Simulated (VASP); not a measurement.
Write the native input for VASP 6.6.1 that does the following.

```yaml
Task: single point
Functional: PBE
Potentials_or_basis: VASP PAW PBE potentials, release 64 (Ga_d, N, H)
Cutoff: 520 eV
k_mesh: 1 × 1 × 1, shifted
Occupations: gaussian, width 0.01 eV
Spin: collinear spin
Fixed_moment: 1 μB
Dipole_correction: no
Further_INCAR_settings: LREAL = Auto; ALGO = Normal; EDIFF = 1e-06; NBANDS = 170
```

The structure of Ga16HN16 (a cell with a defect) lies in POSCAR:

```
Ga16HN16
1.0
    6.4372426900      0.0000000000      0.0000000000
   -3.2186213500      5.5748157000      0.0000000000
    0.0000000000      0.0000000000     10.4870679900
Ga N H
16 16 1
Direct
    0.3333333300      0.1666666700      0.2495684300
    0.1666666700      0.3333333300      0.4995684300
    0.3333333300      0.1666666700      0.7495684300
    0.1666666700      0.3333333300      0.9995684300
    0.3333333300      0.6666666700      0.2495684300
    0.1666666700      0.8333333300      0.4995684300
    0.3333333300      0.6666666700      0.7495684300
    0.1666666700      0.8333333300      0.9995684300
    0.8333333300      0.1666666700      0.2495684300
    0.6666666700      0.3333333300      0.4995684300
    0.8333333300      0.1666666700      0.7495684300
    0.6666666700      0.3333333300      0.9995684300
    0.8333333300      0.6666666700      0.2495684300
    0.6666666700      0.8333333300      0.4995684300
    0.8333333300      0.6666666700      0.7495684300
    0.6666666700      0.8333333300      0.9995684300
    0.3333333300      0.1666666700      0.4379315700
    0.1666666700      0.3333333300      0.1879315700
    0.3333333300      0.1666666700      0.9379315700
    0.1666666700      0.3333333300      0.6879315700
    0.3333333300      0.6666666700      0.4379315700
    0.1666666700      0.8333333300      0.1879315700
    0.3333333300      0.6666666700      0.9379315700
    0.1666666700      0.8333333300      0.6879315700
    0.8333333300      0.1666666700      0.4379315700
    0.6666666700      0.3333333300      0.1879315700
    0.8333333300      0.1666666700      0.9379315700
    0.6666666700      0.3333333300      0.6879315700
    0.8333333300      0.6666666700      0.4379315700
    0.6666666700      0.8333333300      0.1879315700
    0.8333333300      0.6666666700      0.9379315700
    0.6666666700      0.8333333300      0.6879315700
    0.0000000000      0.0000000000      0.0937500000
```

These files were run (other wordings do the same):

INCAR

```
  PREC = Accurate
  ENCUT = 520
  EDIFF = 1E-6
  ISMEAR = 0
  SIGMA = 0.01
  LREAL = Auto
  LASPH = T
  NELM = 150
  ALGO = Normal
  ISIF = 2
  LWAVE = F
  LCHARG = T
  ISPIN = 2
  MAGMOM = 0 0 0 0 0.02 0 0 0 0 0 0 0 0 0 0 0 0 0.08 0.05 0 0.01 0.06 0.01 0 0 0 0.03 0.01 0 0.08 0.05 0 0.55
  LORBIT = 11
  NUPDOWN = 1.0
  GGA = PE
  LELF = T
  LVHAR = T
  NBANDS = 170
```

KPOINTS

```
Automatic mesh
0
Gamma
  1 1 1
  0.25 0.25 0.25
```

Potentials or basis: VASP PAW PBE potentials, release 64 (Ga_d, N, H).

Launch:

```bash
$ cat potpaw_PBE.64/Ga_d/POTCAR potpaw_PBE.64/N/POTCAR potpaw_PBE.64/H/POTCAR > POTCAR
$ mpirun -np 1 vasp_std > vasp.out
```

Results of the run:

| Property | Result |
| --- | --- |
| Pressure | 0.3 GPa |
| Largest force | 0.642 eV/Å |
| Net moment | 1.00 μB per cell |
| Site moments | Ga -0.00, +0.00, +0.05 (each value once); N -0.00, +0.06, +0.04, +0.00, +0.01 (each value once); H +0.29 μB |
| Valence electrons inside the program's atomic spheres | Ga 11.81, 11.82 (each value once); N 3.71, 3.72 (each value once); H 0.48 |

Caveat: the k points lie up to 0.56 Å⁻¹ apart; the total moment is fixed, so each spin has its own Fermi level and the state may be an excited one.

Run time: 14 min on 1 thread of Intel(R) Xeon(R) Platinum 8259CL CPU @ 2.50GHz (Skylake/Cascade Lake) (shared host), peak memory 0.72 GiB.
